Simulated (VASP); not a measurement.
A run of VASP 6.6.1 is set up as follows.

POSCAR

```
CsCl
1.0
    0.0000000000      3.3630621468      3.5020953315
    3.5020953315      0.0000000000      3.5020953315
    3.5020953315      3.3630621468      0.0000000000
Cs Cl
1 1
Direct
    0.0000000000      0.0000000000      0.0000000000
    0.5000000000      0.5000000000      0.5000000000
```

File INCAR.step1:

```
SYSTEM = CsCl
  PREC = Accurate
  ENCUT = 550
  ISMEAR = 0
  SIGMA = 0.01
  LREAL = .FALSE.
  LASPH = .TRUE.
  NELM = 120
  NBANDS = 15
  GGA = PE
  ALGO = Normal
  EDIFF = 1E-5
  LWAVE = .TRUE.
  LCHARG = .FALSE.
  GGA_COMPAT = .FALSE.
```

File INCAR.step2:

```
SYSTEM = CsCl
  PREC = Accurate
  ENCUT = 550
  EDIFF = 1E-6
  ISMEAR = 0
  SIGMA = 0.01
  LREAL = .FALSE.
  LASPH = .TRUE.
  NELM = 120
  ALGO = Normal
  ISIF = 2
  LWAVE = .FALSE.
  LCHARG = .FALSE.
  METAGGA = R2SCAN
  LMIXTAU = .TRUE.
  NBANDS = 15
  ISTART = 1
  GGA_COMPAT = .FALSE.
```

The input KPOINTS:

```
Automatic mesh
0
G
  6 6 6
  0 0 0
```

Potentials or basis: VASP PAW PBE potentials, release 64 (Cs_sv, Cl).

Launch:

```sh
$ cat potpaw_PBE.64/Cs_sv/POTCAR potpaw_PBE.64/Cl/POTCAR > POTCAR
$ cp INCAR.step1 INCAR
$ mpirun -np 1 vasp_std > vasp.out
$ cp INCAR.step2 INCAR
$ mpirun -np 1 vasp_std > vasp.out
```

(1) What does it give for the band gap on the k mesh?

(2) Predict the pressure.

Results:

(1) 5.46 eV (least direct gap 5.54 eV).

(2) 0.8 GPa.

Caveat: the cell differs from its parent crystal (uniaxial y strain -4.0%); the PAW data sets were made with another functional, which shifts forces and pressure a little; spin-orbit coupling is left out, which moves the levels of the heavy elements.

Time and hardware: the r2SCAN single point behind this (2 atoms in its input) took 2.4 min of wall time on one MPI rank of Intel Xeon Platinum 8259CL (Skylake/Cascade Lake). The host was shared with other jobs.
